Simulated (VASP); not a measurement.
A run of VASP 6.6.1:

INCAR

```
PREC = Accurate
ENCUT = 520
EDIFF = 1E-6
ISMEAR = 0
SIGMA = 0.01
LREAL = Auto
LASPH = True
NELM = 200
ALGO = Normal
ISIF = 2
LWAVE = False
LCHARG = True
ISPIN = 2
MAGMOM = 0 0 0 0 0 0 0 0 0 0 -0.06 0.01 0 0.02 0 0 0.37 0.56 0 0.01 -0.02 0.02 -0.02 0 0.07 0 0.7 0.03 0 0 0.02 0.66 0 0.04 0.04
LORBIT = 11
NUPDOWN = 3.0
GGA = PE
LELF = True
LVHAR = True
NBANDS = 122
GGA_COMPAT = False
```

The input KPOINTS:

```
Automatic mesh
0
Gamma
  1 1 1
  0.25 0.25 0.25
```

The input POSCAR:

```
Si10NO24
1.0
   -2.5104095100      4.3481568300      5.5092742100
    5.0208190300      0.0000000000      5.5092742100
    5.0208190300      8.6963136500      0.0000000000
Si N O
10 1 24
Direct
    0.4049040000      0.9284293300      0.0357853300
    0.0000000000      0.0000000000      0.2617626700
    0.5000000000      0.5000000000      0.0117626700
    0.0950960000      0.5715706700      0.4524520000
    0.5950960000      0.0715706700      0.2024520000
    0.4049040000      0.9284293300      0.5357853300
    0.9049040000      0.4284293300      0.7857853300
    0.0000000000      0.0000000000      0.7617626700
    0.0950960000      0.5715706700      0.9524520000
    0.5950960000      0.0715706700      0.7024520000
    0.9049040000      0.4284293300      0.2857853300
    0.0622038000      0.4766467000      0.3409667000
    0.5622038000      0.9766467000      0.0909667000
    0.0640233200      0.8081605100      0.3886982900
    0.5640233200      0.3081605100      0.1386982900
    0.1820486300      0.0234685400      0.1161971300
    0.6820486300      0.5234685400      0.3661971300
    0.3179513700      0.4765314600      0.4689557200
    0.8179513700      0.9765314600      0.2189557200
    0.4359766800      0.6918394900      0.0747902100
    0.9359766800      0.1918394900      0.3247902100
    0.4377962000      0.0233533000      0.3603919500
    0.9377962000      0.5233533000      0.1103919500
    0.0622038000      0.4766467000      0.8409667000
    0.5622038000      0.9766467000      0.5909667000
    0.0640233200      0.8081605100      0.8886982900
    0.5640233200      0.3081605100      0.6386982900
    0.1820486300      0.0234685400      0.6161971300
    0.6820486300      0.5234685400      0.8661971300
    0.3179513700      0.4765314600      0.9689557200
    0.8179513700      0.9765314600      0.7189557200
    0.4359766800      0.6918394900      0.5747902100
    0.9359766800      0.1918394900      0.8247902100
    0.4377962000      0.0233533000      0.8603919500
    0.9377962000      0.5233533000      0.6103919500
```

Potentials or basis: VASP PAW PBE potentials, release 64 (Si, N, O).

The run is started by

```sh
$ cat potpaw_PBE.64/Si/POTCAR potpaw_PBE.64/N/POTCAR potpaw_PBE.64/O/POTCAR > POTCAR
$ mpirun -np 1 vasp_std > vasp.out
```

Hardware: 1 thread of Oxide Virtual Turin-like Processor, on a shared host.

Question: Estimate the wall time of this run.

Answer: Run time: 11 min on 1 thread of Oxide Virtual Turin-like Processor (shared host), peak memory 0.74 GiB. Counts: scf iterations 34, k points 1.
